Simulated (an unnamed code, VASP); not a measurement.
One calculation of Sr5I2, two programs

```
CELL_PARAMETERS angstrom
6.10467 0.00000 0.00000
0.00000 6.10467 0.00000
0.00000 0.00000 7.54972
ATOMIC_POSITIONS crystal
Sr 0.00000 0.50000 0.25860
Sr 0.50000 0.00000 0.74140
Sr 0.00000 0.50000 0.74140
Sr 0.50000 0.00000 0.25860
Sr 0.50000 0.50000 0.50000
I 0.50000 0.50000 0.77234
I 0.50000 0.50000 0.22766
```

Alike in both runs: task single point; functional PBE; k mesh 4 × 4 × 2; occupations gaussian, width 0.1 eV; no spin polarisation.

```csv
,VASP,unnamed code
version,VASP 6.6.1,unnamed code
potentials or method,"VASP PAW PBE potentials, release 64 (Sr_sv, I)","scalar-relativistic, plane waves, PAW"
plane-wave cutoff (eV),520,420
valence electrons in the cell,64,84
```

|  | VASP | unnamed code | unnamed code less VASP |
| --- | --- | --- | --- |
| gap on the k mesh at the Fermi level (eV) | none | none | - |
| pressure (GPa) | 25.1 | 24.9 | -0.15 |
| traceless stress, the component that is largest in VASP (GPa) | 35.72 | 35.65 | -0.067 |
| rms of the force components (eV/Å) | 7.244 | 7.182 | -0.0619 |

Atom by atom the forces differ by 0.062 eV/Å (rms over components). A gap of «none» marks a metal or a gap that the smearing closes. With one functional, cell and mesh, what is left measures potentials, basis and numerics. VASP's potentials hold 64 valence electrons a cell and the unnamed code's 84, so a difference there can come from the potentials and not from the codes.

The k mesh is coarse, so the values compare programs but aren't converged. Spin-orbit coupling is off throughout.

How long it took:

- unnamed code: 8.1 s of wall time on 1 thread of an AMD EPYC 7B13 (Zen 3), started by `dft run input.yaml --threads 1 --pin off --max-ram 2560MiB --backend cpu --events-out ev --progress --plain --runs-dir out`.

Each time is that of a single run on a shared host, so it is rough. A run may also have computed things that aren't shown. The unnamed code was a development build.
